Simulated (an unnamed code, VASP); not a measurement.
## One calculation of GaSb, two programs

Contents of INCAR:

```
ALGO = Normal
EDIFF = 1E-7
EDIFFG = -0.01
ENCUT = 500
GGA = PE
GGA_COMPAT = F
IBRION = 2
ISIF = 3
ISMEAR = 0
LASPH = T
LCHARG = F
LREAL = F
LWAVE = F
NELM = 120
NELMIN = 4
NSW = 100
PREC = Accurate
SIGMA = 0.1
```

File KPOINTS:

```
k-points
0
Gamma
  16 16 16
```

The input POSCAR:

```
GaSb
1.0
   -1.9471597591      1.9471597591      3.4602245739
    1.9471597591     -1.9471597591      3.4602245739
    1.9471597591      1.9471597591     -3.4602245739
Ga Sb
1 1
Direct
    0.2475931052      0.2475931052      0.0000000000
    0.8553794848      0.8553794848      0.0000000000
```

Input for the unnamed code:

```yaml
crystal:
  lattice:
    - [-1.9471597591, 1.9471597591, 3.4602245739]
    - [1.9471597591, -1.9471597591, 3.4602245739]
    - [1.9471597591, 1.9471597591, -3.4602245739]
  atoms:
    - { symbol: Ga, position: [0.2475931052, 0.2475931052, 0.0] }
    - { symbol: Sb, position: [0.8553794848, 0.8553794848, 0.0] }
basis:
  ecutwfc: 420
kpoints:
  mp_grid: { grid: [16, 16, 16] }
hamiltonian:
  xc: pbe
scf:
  occupations: { method: gaussian, width: 0.1 }
output:
  forces: true
  stress: true
  eigenvalues: true
relax:
  adjacent_minimum: "off"
  f_tol: 0.01
  max_steps: 80
  cell: { stress_tol: 0.05 }
```

Alike in both runs: task relaxation of cell and atoms; functional PBE; k mesh 16 × 16 × 16; occupations gaussian, width 0.1 eV; no spin polarisation.

|  | VASP | unnamed code |
| --- | --- | --- |
| version | VASP 6.6.1 | unnamed code |
| potentials or method | VASP PAW PBE potentials, release 64 (Ga_d, Sb) | scalar-relativistic, plane waves, PAW |
| plane-wave cutoff (eV) | 500 | 420 |
| valence electrons in the cell | 18 | 28 |

```tsv
	VASP	unnamed code	unnamed code less VASP
gap on the k mesh at the Fermi level, each at its own relaxed structure (eV)	none	none	-
relaxed volume (Å³/atom)	26.41	26.39	-0.019
relaxed length of the cell vector where the two differ most in proportion (Å)	4.457	4.458	+0.0011
```

A gap of «none» marks a metal or a gap that the smearing closes. VASP's potentials hold 18 valence electrons a cell and the unnamed code's 28, so a difference there can come from the potentials and not from the codes.

Spin-orbit coupling is off throughout.

Cost of the runs:

- unnamed code: 74 s of wall time on 1 thread of an Intel Xeon 6975P-C (Granite Rapids), started by `dft run input.yaml --threads 1 --pin off --max-ram 2560MiB --backend cpu --events-out ev --progress --plain --runs-dir out`.

Each time is that of a single run on a host shared with other jobs, which can slow it. The unnamed code's time covers its whole relaxation, of 4 steps. The unnamed code was a development build. These times show the scale of the cost.
